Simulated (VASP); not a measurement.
Input of a VASP 6.6.1 run:

File INCAR:

```
SYSTEM = GaAs
PREC = Accurate ; ENCUT = 510
EDIFF = 1E-6 ; ISMEAR = -1
SIGMA = 0.02 ; LREAL = .FALSE.
LASPH = .TRUE. ; NELM = 120
ALGO = Normal ; ISIF = 2
LWAVE = .FALSE. ; LCHARG = .FALSE.
GGA = PE ; NBANDS = 21
GGA_COMPAT = .FALSE.
```

KPOINTS

```
regular mesh
0
G
  8 8 8
  0 0 0
```

Contents of POSCAR:

```
GaAs
1.0
    0.0000000000      2.8330850947      2.7446928398
    2.8330850947      0.0000000000      2.7446928398
    2.8330850947      2.8330850947      0.0000000000
Ga As
1 1
Direct
    0.0000000000      0.0000000000      0.0000000000
    0.2500000000      0.2500000000      0.2500000000
```

Potentials or basis: VASP PAW PBE potentials, release 64 (Ga_d, As_d).

Run with:

```bash
$ cat potpaw_PBE.64/Ga_d/POTCAR potpaw_PBE.64/As_d/POTCAR > POTCAR
$ mpirun -np 1 vasp_std > vasp.out
```

(1) What does it give for the band gap on the k mesh?

(2) Predict the pressure.

Results:

(1) 0.58 eV.

(2) 5.2 GPa.

Caveat: the cell differs from its parent crystal (uniaxial z strain -3.1%); the cell stands under pressure; semilocal functionals underestimate gaps, and a narrow one can read as zero.

Cost: the PBE single point behind this (2 atoms in its input) took 70 s of wall time on one MPI rank of Intel Xeon Platinum 8375C (Ice Lake). The host was shared with other jobs.
